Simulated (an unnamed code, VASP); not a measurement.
## TaN in VASP and in the unnamed code

```
Ta N
1.0
     5.28669    0.00000    0.00000
    -2.64335    4.57841    0.00000
     0.00000    0.00000    2.96503
Ta N
3 3
Direct
  0.00000 0.00000 0.00000
  0.33333 0.66667 0.50000
  0.66667 0.33333 0.50000
  0.50000 0.00000 0.00000
  0.50000 0.50000 0.00000
  0.00000 0.50000 0.00000
```

Change from the starting cell: volume scaled by 1.06, PAW files.

Alike in both runs: task electric field gradients; functional PBE; k mesh 5 × 5 × 8; occupations fermi-dirac, width 0.03 eV; no spin polarisation.

|  | VASP | unnamed code |
| --- | --- | --- |
| version | VASP 6.6.1 | unnamed code |
| potentials or method | VASP PAW PBE potentials, release 64 (Ta_pv, N) | PAW with the unnamed code's default frozen-core files, scalar-relativistic |
| plane-wave cutoff (eV) | 520 | 420 |
| valence electrons in the cell | 48 | 54 |

```tsv
	VASP	unnamed code	unnamed code less VASP
pressure (GPa)	-6.8	-7.4	-0.60
traceless stress, the component that is largest in VASP (GPa)	-3.41	-3.55	-0.143
size of Vzz on the site where it differs most (V/Å²)	335.9	457.8	+121.92
```

With one functional, cell and mesh, what is left measures potentials, basis and numerics. VASP's potentials hold 48 valence electrons a cell and the unnamed code's 54, so a difference there can come from the potentials and not from the codes.

Spin-orbit coupling is off throughout.

Cost of the runs:

|  | VASP | unnamed code |
| --- | --- | --- |
| wall time | not given | 3 s |
| run on | 1 core | 2 threads |
| processor | Intel Xeon Platinum 8259CL (Skylake/Cascade Lake) | Arm Neoverse V2 |
| launch command | `mpirun -np 1 vasp_std > vasp.out` | `dft run input.yaml --threads 2 --pin off --max-ram 6144MiB --backend cpu --events-out ev --progress --plain --runs-dir out` |

Each run was timed once on a shared host, so it is rough. A run may also have computed things that aren't shown. The unnamed code was a development build.
